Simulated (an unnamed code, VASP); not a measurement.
**Si: VASP beside the unnamed code**

```
CELL_PARAMETERS angstrom
3.74495 0.00000 0.00000
-1.87247 3.24322 0.00000
0.00000 0.00000 6.32669
ATOMIC_POSITIONS crystal
Si 0.33333 0.66667 0.06454
Si 0.66667 0.33333 0.56454
Si 0.33333 0.66667 0.43546
Si 0.66667 0.33333 0.93546
```

Alike in both runs: task single point; functional LDA; k mesh 12 × 12 × 6; occupations gaussian, width 0.02 eV; no spin polarisation.

|  | VASP | unnamed code |
| --- | --- | --- |
| version | VASP 6.6.1 | unnamed code |
| potentials or method | VASP PAW LDA potentials, release 64 (Si) | scalar-relativistic, plane waves, PAW |
| plane-wave cutoff (eV) | 520 | 420 |
| valence electrons in the cell | 16 | 16 |

```csv
,VASP,unnamed code,unnamed code less VASP
gap on the k mesh at the Fermi level (eV),0.27,0.27,+0.003
least direct gap on the mesh (eV),1.26,1.25,-0.009
pressure (GPa),2.5,2.4,-0.06
"traceless stress, the component that is largest in VASP (GPa)",-2.44,-2.42,+0.028
```

LDA's correlation is that of Perdew and Zunger in VASP and of Perdew and Wang (1992) in the unnamed code.

Time and hardware:

- unnamed code: 8.3 s of wall time on 1 thread of an Arm Neoverse V1, started by `dft run input.yaml --threads 1 --pin off --max-ram 2560MiB --backend cpu --events-out ev --progress --plain --runs-dir out`.

Each time is that of a single run on a host shared with other jobs, which can slow it. A run may also have computed things that aren't shown. The unnamed code was a development build.
